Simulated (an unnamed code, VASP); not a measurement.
# One calculation of MgHgO2, two programs

```
Mg O Hg
1.0
     3.38785    0.00000    0.00000
     0.00000    3.38785    0.00000
     0.00000    0.00000    5.03950
Mg O Hg
1 2 1
Direct
  0.00000 0.00000 0.00000
  0.00000 0.50000 0.20232
  0.50000 0.00000 0.79768
  0.50000 0.50000 0.50000
```

Alike in both runs: task single point; functional PBE; k mesh 8 × 8 × 6; occupations fermi-dirac, width 0.02 eV; no spin polarisation.

|  | VASP | unnamed code |
| --- | --- | --- |
| version | VASP 6.6.1 | unnamed code |
| potentials or method | VASP PAW PBE potentials, release 64 (Mg, O, Hg) | plane waves, PAW |
| plane-wave cutoff (eV) | 520 | 420 |
| valence electrons in the cell | 26 | 42 |

```tsv
	VASP	unnamed code	unnamed code less VASP
pressure (GPa)	4.3	3.9	-0.45
rms of the force components (eV/Å)	0.071	0.027	-0.0447
```

The functional is the same, so the differences come from potentials, cutoffs and numerics. VASP's potentials hold 26 valence electrons a cell and the unnamed code's 42, so a difference there can come from the potentials and not from the codes.

Neither program's run includes spin-orbit coupling.

Run times:

|  | VASP | unnamed code |
| --- | --- | --- |
| wall time | not given | 5.1 s |
| run on | 1 core | 2 threads |
| processor | Intel Xeon Platinum 8259CL (Skylake/Cascade Lake) | Arm Neoverse V1 |
| launch command | `mpirun -np 1 vasp_std > vasp.out` | `dft run input.yaml --threads 2 --pin off --max-ram 2764MiB --backend cpu --events-out ev --progress --plain --runs-dir out` |

Each run was timed once on a shared host, so it is rough. A run may also have computed things that aren't shown. The unnamed code was a development build. These times show the scale of the cost.
